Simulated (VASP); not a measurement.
# MgSi in VASP: a series of runs

Runs on MgSi. Level: r2SCAN. Tasks: single point.

Program: VASP 6.6.1. These are calculated values, not measurements. Logs are shortened: lines on timing, memory, paths and dates and some standing lists are left out, and cuts for length are marked.

## 1. The cell of the first run

It takes space group P4/mmm (No. 123, tetragonal). The conventional cell has a = 2.908 Å, b = 2.908 Å, c = 4.103 Å, α = 90.00°, β = 90.00°, γ = 90.00°. Within 3.8 Å of Mg (site symmetry 4/mmm) lie 8 Si at 2.90 Å and 4 Mg at 2.91 Å. Within 3.8 Å of Si (site symmetry 4/mmm) lie 8 Mg at 2.90 Å and 4 Si at 2.91 Å.

## 2. Single point, r2SCAN

The input, POSCAR:

```
MgSi
1.0
    2.9083940000      0.0000000000      0.0000000000
    0.0000000000      2.9083940000      0.0000000000
    0.0000000000      0.0000000000      4.1034270000
Mg Si
1 1
Direct
    0.0000000000      0.0000000000      0.0000000000
    0.5000000000      0.5000000000      0.5000000000
```

The input, INCAR.step1:

```
SYSTEM = MgSi
  PREC = Accurate
  ENCUT = 520
  ISMEAR = -1
  SIGMA = 0.1
  LREAL = .False.
  LASPH = .True.
  NELM = 80
  NBANDS = 10
  GGA = PE
  ALGO = Normal
  EDIFF = 1E-4
  LWAVE = .True.
  LCHARG = .False.
```

The input, INCAR.step2:

```
SYSTEM = MgSi
  PREC = Accurate
  ENCUT = 520
  EDIFF = 1E-7
  ISMEAR = -1
  SIGMA = 0.1
  LREAL = .False.
  LASPH = .True.
  NELM = 80
  ALGO = Normal
  ISIF = 2
  LWAVE = .False.
  LCHARG = .False.
  METAGGA = R2SCAN
  LMIXTAU = .True.
  NBANDS = 10
  ISTART = 1
```

The input, KPOINTS:

```
regular mesh
0
Gamma
  9 9 7
  0 0 0
```

Potentials or basis: VASP PAW PBE potentials, release 64 (Mg, Si).

Command:

```bash
cat potpaw_PBE.64/Mg/POTCAR potpaw_PBE.64/Si/POTCAR > POTCAR
cp INCAR.step1 INCAR
mpirun -np 1 vasp_std > vasp.out
cp INCAR.step2 INCAR
mpirun -np 1 vasp_std > vasp.out
```

OUTCAR:

```text
SYSTEM = MgSi
   PREC = Accurate
   ENCUT = 520
   EDIFF = 1E-7
   ISMEAR = -1
   LREAL = .False.
   LASPH = .True.
   NELM = 80
   ISIF = 2
   METAGGA = R2SCAN
   ISTART = 1

 ion  position               nearest neighbor table
   1  0.000  0.000  0.000-   2 2.90   2 2.90   2 2.90   2 2.90   2 2.90   2 2.90   2 2.90   2 2.90

   2  0.500  0.500  0.500-   1 2.90   1 2.90   1 2.90   1 2.90   1 2.90   1 2.90   1 2.90   1 2.90

  LATTYP: Found a simple tetragonal cell.
 ALAT       =     2.9083940000
 C/A-ratio  =     1.4108910278

  Lattice vectors:

 A1 = (   2.9083940000,   0.0000000000,   0.0000000000)
 A2 = (   0.0000000000,   2.9083940000,   0.0000000000)
 A3 = (   0.0000000000,   0.0000000000,   4.1034270000)

Analysis of symmetry for initial positions (statically):
=====================================================================
 Subroutine PRICEL returns:
 Original cell was already a primitive cell.

 Routine SETGRP: Setting up the symmetry group for a
 simple tetragonal supercell.

 Subroutine GETGRP returns: Found 16 space group operations
 (whereof 16 operations were pure point group operations)
 out of a pool of 16 trial point group operations.

The static configuration has the point symmetry D_4h.

Analysis of symmetry for dynamics (positions and initial velocities):
=====================================================================
 Subroutine PRICEL returns:
 Original cell was already a primitive cell.

 Routine SETGRP: Setting up the symmetry group for a
 simple tetragonal supercell.

 Subroutine GETGRP returns: Found 16 space group operations
 (whereof 16 operations were pure point group operations)
 out of a pool of 16 trial point group operations.

The dynamic configuration has the point symmetry D_4h.

 Subroutine INISYM returns: Found 16 space group operations
 (whereof 16 operations are pure point group operations),
 and found     1 'primitive' translations

----------------------------------------------------------------------------------------

                                     Primitive cell

  volume of cell :      34.7099

  direct lattice vectors                    reciprocal lattice vectors
     2.908394000  0.000000000  0.000000000     0.343832369  0.000000000  0.000000000
     0.000000000  2.908394000  0.000000000     0.000000000  0.343832369  0.000000000
     0.000000000  0.000000000  4.103427000     0.000000000  0.000000000  0.243698743

  length of vectors
     2.908394000  2.908394000  4.103427000     0.343832369  0.343832369  0.243698743

  position of ions in fractional coordinates (direct lattice)
     0.000000000  0.000000000  0.000000000
     0.500000000  0.500000000  0.500000000

  ion indices of the primitive-cell ions
   primitive index   ion index
                 1           1
                 2           2

----------------------------------------------------------------------------------------

 KPOINTS: regular mesh

Automatic generation of k-mesh.
 Grid dimensions read from file:
 generate k-points for:    9    9    7

 Generating k-lattice:

  Cartesian coordinates                     Fractional coordinates (reciprocal lattice)
     0.038203597  0.000000000  0.000000000     0.111111111  0.000000000  0.000000000
     0.000000000  0.038203597  0.000000000     0.000000000  0.111111111  0.000000000
     0.000000000  0.000000000  0.034814106     0.000000000  0.000000000  0.142857143

  Length of vectors
     0.038203597  0.038203597  0.034814106

  Shift w.r.t. Gamma in fractional coordinates (k-lattice)
     0.000000000  0.000000000  0.000000000

 Subroutine IBZKPT returns following result:
 ===========================================

 Found     60 irreducible k-points:

 Following reciprocal coordinates:
            Coordinates               Weight
  0.000000  0.000000  0.000000      1.000000
  0.111111  0.000000  0.000000      4.000000
  0.222222  0.000000  0.000000      4.000000
  0.333333  0.000000  0.000000      4.000000
  0.444444  0.000000  0.000000      4.000000
  0.111111  0.111111  0.000000      4.000000
[... 16 lines left out ...]
  0.333333  0.111111  0.142857     16.000000
  0.444444  0.111111  0.142857     16.000000
 [... further k-points ...]
   k-points           NKPTS =     60   k-points in BZ     NKDIM =     60   number of bands    NBANDS=     10
   number of dos      NEDOS =    301   number of ions     NIONS =      2
   total plane-waves  NPLWV =  18432
   dimension x,y,z NGX =    24 NGY =   24 NGZ =   32
   dimension x,y,z NGXF=    48 NGYF=   48 NGZF=   64
   ions per type =               1   1
   NGX,Y,Z   is equivalent  to a cutoff of  13.72, 13.72, 12.96 a.u.
   NGXF,Y,Z  is equivalent  to a cutoff of  27.44, 27.44, 25.93 a.u.
 SYSTEM =  MgSi
   PREC   = accura    normal or accurate (medium, high low for compatibility)
   ISTART =      1    job   : 0-new  1-cont  2-samecut
   ICHARG =      0    charge: 1-file 2-atom 10-const
   ISPIN  =      1    spin polarized calculation?
   LNONCOLLINEAR =      F non collinear calculations
   LSORBIT =      F    spin-orbit coupling
   LASPH  =      T    aspherical Exc in radial PAW
   ENCUT  =  520.0 eV  38.22 Ry    6.18 a.u.   5.41  5.41  7.63*2*pi/ulx,y,z
   NELM   =     80;   NELMIN=  2; NELMDL=  0     # of ELM steps
   EDIFF  = 0.1E-06   stopping-criterion for ELM
   LREAL  =      F    real-space projection
   EDIFFG = 0.1E-05   stopping-criterion for IOM
   NSW    =      0    number of steps for IOM
   IBRION =     -1    ionic relax: 0-MD 1-quasi-New 2-CG
   NFREE  =      0    steps in history (QN), initial steepest desc. (CG)
   ISIF   =      2    stress and relaxation
   ISYM   =      2    0-nonsym 1-usesym 2-fastsym
   POTIM  = 0.5000    time-step for ionic-motion
   TEBEG  =    0.0;   TEEND  =   0.0 temperature during run
   PSTRESS=    0.0 pullay stress
   NELECT =       6.0000    total number of electrons
   NUPDOWN=      -1.0000    fix difference up-down
   EMIN   =  10.00;   EMAX   =-10.00  energy-range for DOS
   EFERMI =   0.00;   METHOD = LEGACY
   ISMEAR =    -1;   SIGMA  =   0.10  broadening in eV -4-tet -1-fermi 0-gaus
   EFERMI_NEDOS =   21; number of points for ismear=-14 and -15
   IALGO  =     38    algorithm
   IMIX   =      4    mixing-type and parameters
     AMIX     =   0.40;   BMIX     =  1.00
     AMIX_MAG =   1.60;   BMIX_MAG =  1.00
  volume/ion in A,a.u.               =      17.35       117.12
  Fermi-wavevector in a.u.,A,eV,Ry     =   0.911957  1.723348 11.315488  0.831665
  Thomas-Fermi vector in A             =   2.036296
   LORBIT       =      0    0 simple, 1 ext, 2 COOP (PROOUT), +10 PAW based schemes
   METAGGA = R2SCAN    functional components
   LHFCALC =     F    Hartree Fock is set to
   AEXX    =    0.0000 exact exchange contribution
   IVDW    =     0    specifies the selected vdW correction
   LEPSILON=     F    determine dielectric tensor
   LRPA    =     F    only Hartree local field effects (RPA)
 non-spin polarized calculation
  energy-cutoff  :      520.00
  volume of cell :       34.71
 maximum number of plane-waves:       950
 NGX is ok and might be reduce to    24
   NGX = 11   NGY = 11   NGZ = 15

 number of electron       6.0000000 magnetization

 Free energy of the ion-electron system (eV)
  ---------------------------------------------------
  ext. energy  EPLUGINS =         0.00000000
  ---------------------------------------------------
  free energy    TOTEN  =       -12.60734122 eV

  energy without entropy =      -12.58077210  energy(sigma->0) =      -12.59405666

 E-fermi :   6.0919     XC(G=0): -10.4853

 val. band max:        6.0441232004   @ k =   0.4444   0.2222   0.4286
 cond. band min:       6.1975230284   @ k =   0.2222   0.1111   0.4286
 fundamental gap:      0.1533998280
 Fermi energy:         6.0918975638

 k-point     1 :       0.0000    0.0000    0.0000
  band No.  band energies     occupation
      1      -5.7410      2.00000
      2       3.1167      2.00000
      3       5.2792      1.99941
      4      10.8479      0.00000
      5      10.8479      0.00000
      6      11.8756      0.00000
      7      15.4280      0.00000
      8      19.4295      0.00000
      9      19.4295      0.00000
     10      19.9232      0.00000

 k-point     2 :       0.1111    0.0000    0.0000
  band No.  band energies     occupation
      1      -5.5204      2.00000
      2       3.3118      2.00000
      3       5.4964      1.99483
      4       8.2554      0.00000
      5      11.0233      0.00000
      6      13.3698      0.00000
      7      16.8367      0.00000
      8      16.9727      0.00000
      9      18.5126      0.00000
     10      19.6393      0.00000

 k-point     3 :       0.2222    0.0000    0.0000
  band No.  band energies     occupation
      1      -4.8656      2.00000
      2       3.8872      2.00000
      3       5.1834      1.99977
      4       6.2159      0.44881
      5      11.5341      0.00000
      6      13.9877      0.00000
      7      14.3131      0.00000
      8      15.6415      0.00000
      9      20.2585      0.00000
     10      20.7988      0.00000

 k-point     4 :       0.3333    0.0000    0.0000
  band No.  band energies     occupation
      1      -3.8083      2.00000
      2       2.5295      2.00000
      3       4.7922      2.00000
      4       7.2472      0.00002
      5      11.4179      0.00000
      6      12.3077      0.00000
      7      13.1954      0.00000
      8      15.4979      0.00000
      9      19.1768      0.00000
     10      21.3476      0.00000

 k-point     5 :       0.4444    0.0000    0.0000
  band No.  band energies     occupation
      1      -2.5308      2.00000
      2       0.4303      2.00000
      3       5.7705      1.92271
      4       8.5415      0.00000
      5       9.5982      0.00000
      6      11.2240      0.00000
      7      13.0631      0.00000
      8      16.6931      0.00000
      9      17.6671      0.00000
     10      19.6288      0.00000

 k-point     6 :       0.1111    0.1111    0.0000
  band No.  band energies     occupation
      1      -5.3002      2.00000
      2       3.5073      2.00000
      3       5.7131      1.95572
      4       7.9847      0.00000
      5       9.1235      0.00000
      6      15.3255      0.00000
      7      17.0356      0.00000
      8      17.3349      0.00000
      9      17.6102      0.00000
     10      17.9420      0.00000
[... 183 lines left out ...]
 k-point    21 :       0.1111    0.1111    0.1429
  band No.  band energies     occupation
      1      -5.1540      2.00000
      2       2.1038      2.00000
      3       7.4633      0.00000
      4       8.1054      0.00000
      5       9.2511      0.00000
      6      14.9176      0.00000
      7      16.1389      0.00000
      8      16.1819      0.00000
      9      17.8833      0.00000
     10      19.7677      0.00000

 k-point    22 :       0.2222    0.1111    0.1429
  band No.  band energies     occupation
      1      -4.5019      2.00000
      2       2.7151      2.00000
      3       5.5087      1.99415
      4       8.0971      0.00000
      5       9.3985      0.00000
      6      12.7314      0.00000
      7      15.9814      0.00000
      8      17.2958      0.00000
      9      17.8823      0.00000
     10      19.1703      0.00000

 k-point    23 :       0.3333    0.1111    0.1429
  band No.  band energies     occupation
      1      -3.4490      2.00000
      2       2.8555      2.00000
      3       3.6938      2.00000
      4       9.0412      0.00000
      5      10.1841      0.00000
      6      10.2885      0.00000
      7      15.0112      0.00000
      8      16.6702      0.00000
      9      17.4792      0.00000
     10      18.4754      0.00000

 k-point    24 :       0.4444    0.1111    0.1429
  band No.  band energies     occupation
      1      -2.1765      2.00000
      2       0.7711      2.00000
      3       4.7824      2.00000
      4       8.2200      0.00000
      5      10.2852      0.00000
      6      11.1748      0.00000
      7      13.2770      0.00000
      8      15.0611      0.00000
      9      18.2132      0.00000
     10      19.4145      0.00000

 [... further k-points ...]
[... 5 lines left out ...]
  --------------------------------------------------------------------------------------
  -------------------------------------------------------------------------------------
  Total        0.1971413      0.1971413     -1.3467344      0.0000000      0.0000000     -0.0000000
  in kB        9.0998672      9.0998672    -62.1640570      0.0000000      0.0000000     -0.0000000
  external PRESSURE =     -14.6547742 kB  Pullay stress =       0.0000000 kB

 VOLUME and BASIS-vectors are now :
 -----------------------------------------------------------------------------
  energy-cutoff  :      520.00
  volume of cell :       34.71
      direct lattice vectors                 reciprocal lattice vectors
     2.908394000  0.000000000  0.000000000     0.343832369  0.000000000  0.000000000
     0.000000000  2.908394000  0.000000000     0.000000000  0.343832369  0.000000000
     0.000000000  0.000000000  4.103427000     0.000000000  0.000000000  0.243698743

 POSITION                                       TOTAL-FORCE (eV/Angst)
 -----------------------------------------------------------------------------------
      0.00000      0.00000      0.00000         0.000000      0.000000      0.000000
      1.45420      1.45420      2.05171         0.000000      0.000000      0.000000
 -----------------------------------------------------------------------------------
    total drift:                               -0.000000     -0.000000     -0.000000

  FREE ENERGIE OF THE ION-ELECTRON SYSTEM (eV)
  ---------------------------------------------------
  free  energy   TOTEN  =       -12.6073412223 eV

  energy  without entropy=      -12.5807720962  energy(sigma->0) =      -12.59405666
```

It took 33 s on 1 thread of Intel Xeon Platinum 8488C (Sapphire Rapids), shared host; peak memory 0.16 GiB.

What came out:

```
Free energy            : -12.6073 eV
Pressure               : -1.5 GPa
Band gap on the k mesh : zero (band 3 reaches 11.33 eV, above the bottom of band 4 at 4.96 eV)
```

Stress tensor (GPa, compression positive):
```
 0.91  0.00  0.00
 0.00  0.91  0.00
 0.00  0.00 -6.22
```

Levels at points of the mesh, in eV from the Fermi level:
```
           k point  band 1  band 2  band 3  band 4  band 5  band 6  band 7
(0.00, 0.00, 0.00)  -11.83   -2.98   -0.81    4.76    4.76    5.78    9.34
```

Caveat: the PAW data sets were made with another functional, which shifts forces and pressure a little.

## 3. Single point, r2SCAN

POSCAR: that of step 2 with these lines changed.

```diff
@@ -8,3 +8,3 @@
 Direct
-    0.0000000000      0.0000000000      0.0000000000
+   -0.0343832369      0.0000000000      0.0000000000
     0.5000000000      0.5000000000      0.5000000000
```

The input, INCAR.step1:

```
PREC     = Accurate       # precision mode
ENCUT    = 520            # plane-wave cutoff, eV
ISMEAR   = -1             # smearing method
SIGMA    = 0.1            # smearing width, eV
LREAL    = False          # projectors in reciprocal space
LASPH    = True           # aspherical terms in the spheres
NELM     = 80             # most SCF steps
NBANDS   = 10             # bands
GGA      = PE             # functional
ALGO     = Normal         # electronic algorithm
EDIFF    = 1E-4           # SCF threshold, eV
LWAVE    = True           # write WAVECAR
LCHARG   = False          # write CHGCAR
```

The input, INCAR.step2:

```
PREC     = Accurate       # precision mode
ENCUT    = 520            # plane-wave cutoff, eV
EDIFF    = 1E-6           # SCF threshold, eV
ISMEAR   = -1             # smearing method
SIGMA    = 0.1            # smearing width, eV
LREAL    = False          # projectors in reciprocal space
LASPH    = True           # aspherical terms in the spheres
NELM     = 80             # most SCF steps
ALGO     = Normal         # electronic algorithm
ISIF     = 2              # what is computed and relaxed
LWAVE    = False          # write WAVECAR
LCHARG   = False          # write CHGCAR
METAGGA  = R2SCAN         # meta-GGA
LMIXTAU  = True         
NBANDS   = 10             # bands
ISTART   = 1
```

The input, KPOINTS:

```
regular mesh
0
Gamma
  9 9 7
```

Potentials or basis: VASP PAW PBE potentials, release 64 (Mg, Si).

Command:

```bash
cat potpaw_PBE.64/Mg/POTCAR potpaw_PBE.64/Si/POTCAR > POTCAR
cp INCAR.step1 INCAR
mpirun -np 1 vasp_std > vasp.out
cp INCAR.step2 INCAR
mpirun -np 1 vasp_std > vasp.out
```

Run time: 56 s. Hardware: 1 thread of Intel Xeon Platinum 8488C (Sapphire Rapids), shared host; peak memory 0.17 GiB.

The run converged. Its results:

* Free energy: -12.5987 eV
* Pressure: -1.3 GPa
* Largest force: 0.173 eV/Å
* Band gap on the k mesh: zero (band 3 reaches 11.32 eV, above the bottom of band 4 at 4.95 eV)

Forces in eV/Å, atoms in the order of the input:
```
Mg   0.173  0.000  0.000
Si  -0.173  0.000  0.000
```

Stress tensor (GPa, compression positive):
```
 0.97  0.00  0.00
 0.00  1.01  0.00
 0.00  0.00 -5.92
```

Levels at points of the mesh, in eV from the Fermi level:
| k point | band 1 | band 2 | band 3 | band 4 | band 5 | band 6 |
| --- | --- | --- | --- | --- | --- | --- |
| (0.00, 0.00, 0.00) | -11.83 | -2.98 | -0.81 | 4.75 | 4.76 | 5.80 |

Caveat: the PAW data sets were made with another functional, which shifts forces and pressure a little.

## 4. Single point, r2SCAN

POSCAR: that of step 3 with these lines changed.

```diff
@@ -8,3 +8,3 @@
 Direct
-   -0.0343832369      0.0000000000      0.0000000000
+    0.0343832369      0.0000000000      0.0000000000
     0.5000000000      0.5000000000      0.5000000000
```

The input, INCAR.step1:

```
SYSTEM = MgSi
ALGO = Normal
EDIFF = 1E-4
ENCUT = 520
GGA = PE
ISMEAR = -1
LASPH = .True.
LCHARG = .False.
LREAL = .False.
LWAVE = .True.
NBANDS = 10
NELM = 80
PREC = Accurate
SIGMA = 0.1
```

The input, INCAR.step2:

```
SYSTEM = MgSi
ALGO = Normal
EDIFF = 1E-6
ENCUT = 520
ISIF = 2
ISMEAR = -1
ISTART = 1
LASPH = .True.
LCHARG = .False.
LMIXTAU = .True.
LREAL = .False.
LWAVE = .False.
METAGGA = R2SCAN
NBANDS = 10
NELM = 80
PREC = Accurate
SIGMA = 0.1
```

The input, KPOINTS:

```
k-points
0
Gamma
  9 9 7
  0 0 0
```

Command:

```bash
cat potpaw_PBE.64/Mg/POTCAR potpaw_PBE.64/Si/POTCAR > POTCAR
cp INCAR.step1 INCAR
mpirun -np 1 vasp_std > vasp.out
cp INCAR.step2 INCAR
mpirun -np 1 vasp_std > vasp.out
```

Wall time 54 s (1 thread of Intel Xeon Platinum 8488C (Sapphire Rapids), shared host); peak memory 0.17 GiB.

Results (log left out):

```
Free energy            : -12.5987 eV
Pressure               : -1.3 GPa
Largest force          : 0.173 eV/Å
Band gap on the k mesh : zero (band 3 reaches 11.32 eV, above the bottom of band 4 at 4.95 eV)
```

Forces on the atoms (eV/Å):
```
Mg  -0.173  0.000  0.000
Si   0.173  0.000  0.000
```

Stress tensor (GPa, compression positive):
```
 0.97  0.00  0.00
 0.00  1.01  0.00
 0.00  0.00 -5.92
```

Levels at points of the mesh, in eV from the Fermi level:
```csv
k point,band 1,band 2,band 3,band 4,band 5,band 6,band 7,band 8
"(0.00, 0.00, 0.00)",-11.83,-2.98,-0.81,4.75,4.76,5.80,9.31,13.33
```

Caveat: the PAW data sets were made with another functional, which shifts forces and pressure a little.
